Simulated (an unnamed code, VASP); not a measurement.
# In3SbAs2 in VASP and in the unnamed code

Contents of INCAR:

```
SYSTEM = In3SbAs2
  ALGO = Normal
  EDIFF = 1E-6
  ENCUT = 520
  GGA = PE
  ISIF = 2
  ISMEAR = -1
  LASPH = .True.
  LCHARG = .True.
  LELF = .True.
  LREAL = .False.
  LVHAR = .True.
  LWAVE = .False.
  NBANDS = 36
  NELM = 60
  PREC = Accurate
  SIGMA = 0.02
```

The input KPOINTS:

```
k-points
0
Gamma
  6 6 6
  0 0 0
```

Contents of POSCAR:

```
In3SbAs2
1.0
   -2.2420349705      6.7230047276      3.1634965893
    2.2420349705     -6.7230047276      3.1634965893
    2.2420349705      6.7230047276     -3.1634965893
As In Sb
2 3 1
Direct
    0.3326410519      0.0007660252      0.3318750267
    0.6688909985      0.0007660252      0.6681249733
    0.5647435378      0.7394902188      0.8252533191
    0.9142368997      0.7394902188      0.1747466809
    0.2714415012      0.7714415012      0.5000000000
   -0.0019539892     -0.0019539892      0.0000000000
```

Input for the unnamed code:

```yaml
crystal:
  lattice:
    - [-2.2420349705, 6.7230047276, 3.1634965893]
    - [2.2420349705, -6.7230047276, 3.1634965893]
    - [2.2420349705, 6.7230047276, -3.1634965893]
  atoms:
    - { symbol: As, position: [0.3326410519, 0.0007660252, 0.3318750267] }
    - { symbol: In, position: [0.5647435378, 0.7394902188, 0.8252533191] }
    - { symbol: As, position: [0.6688909985, 0.0007660252, 0.6681249733] }
    - { symbol: In, position: [0.9142368997, 0.7394902188, 0.1747466809] }
    - { symbol: Sb, position: [-0.0019539892, -0.0019539892, 0.0] }
    - { symbol: In, position: [0.2714415012, 0.7714415012, 0.5] }
kpoints:
  mp_grid: { grid: [6, 6, 6] }
hamiltonian:
  xc: pbe
scf:
  occupations: { method: fermi_dirac, width: 0.02 }
  n_extra_bands: 5
output:
  forces: true
  stress: true
  eigenvalues: true
```

Alike in both runs: task single point; functional PBE; k mesh 6 × 6 × 6; occupations fermi-dirac, width 0.02 eV; no spin polarisation.

|  | VASP | unnamed code |
| --- | --- | --- |
| version | VASP 6.6.1 | unnamed code |
| potentials or method | VASP PAW PBE potentials, release 64 (As, In_d, Sb) | plane waves, PAW |
| plane-wave cutoff (eV) | 520 | 420 |
| valence electrons in the cell | 54 | 84 |

The unnamed code gave:

- pressure (GPa): 0.0
- rms of the force components (eV/Å): 0.001

Problem. Estimate VASP's values.

Solution. Pressure (GPa): 0.0; rms of the force components (eV/Å): 0.003.

VASP's potentials hold 54 valence electrons a cell and the unnamed code's 84, so a difference there can come from the potentials and not from the codes.

Spin-orbit coupling is off throughout.

Time and hardware:

- unnamed code: 18 s of wall time on 2 threads of an Arm Neoverse V2, started by `dft run input.yaml --threads 2 --pin off --max-ram 3686MiB --backend cpu --events-out ev --progress --plain --runs-dir out`.

Each time is that of a single run on a shared host, so it is rough. A run may also have computed things that aren't shown. The unnamed code was a development build.
